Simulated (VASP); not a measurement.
Write the native input for VASP 6.6.1 that does the following.

* Task: single point
* Functional: PBE
* Potentials or basis: VASP PAW PBE potentials, release 64 (Pt, C)
* Cutoff: 520 eV
* k mesh: 6 × 6 × 4
* Occupations: gaussian, width 0.1 eV
* Spin: no spin polarisation
* Dipole correction: no
* Further INCAR settings: ALGO = Normal; EDIFF = 1e-06; NBANDS = 16

The structure of PtC2 lies in POSCAR:

```
PtC2
1.0
    3.3264070700      0.0000000000      0.0000000000
    0.0000000000      3.3264070700      0.0000000000
    0.0000000000      0.0000000000      4.7042499900
Pt C
1 2
Direct
    0.0000000000      0.0000000000      0.0000000000
    0.5000000000      0.0000000000      0.2500000000
    0.0000000000      0.5000000000      0.7500000000
```

This cell differs from its parent crystal: atoms taken out.

These files were run (other wordings do the same):

INCAR

```
SYSTEM = PtC2
  PREC = Accurate
  ENCUT = 520
  EDIFF = 1E-6
  ISMEAR = 0
  SIGMA = 0.1
  LREAL = .FALSE.
  LASPH = .TRUE.
  NELM = 60
  ALGO = Normal
  ISIF = 2
  LWAVE = .FALSE.
  LCHARG = .FALSE.
  GGA = PE
  NBANDS = 16
```

KPOINTS

```
Automatic mesh
0
G
  6 6 4
  0 0 0
```

Potentials or basis: VASP PAW PBE potentials, release 64 (Pt, C).

Launch:

```bash
$ cat potpaw_PBE.64/Pt/POTCAR potpaw_PBE.64/C/POTCAR > POTCAR
$ mpirun -np 1 vasp_std > vasp.out
```

It gave:

- Pressure: -13.4 GPa
- Largest force: 1.719 eV/Å
- Band gap on the k mesh: zero (bands 9 and 10 overlap by 0.89 eV)

Caveat: the cell differs from its parent crystal (atoms taken out); the cell stands under tension; spin-orbit coupling is left out, which moves the levels of the heavy elements; forces of over 1 eV/Å act on the atoms, so gaps and moduli don't describe the material at rest.

It took 10 s on 1 thread of Intel(R) Xeon(R) 6975P-C (Granite Rapids), with other jobs on the host, peak memory 0.18 GiB.
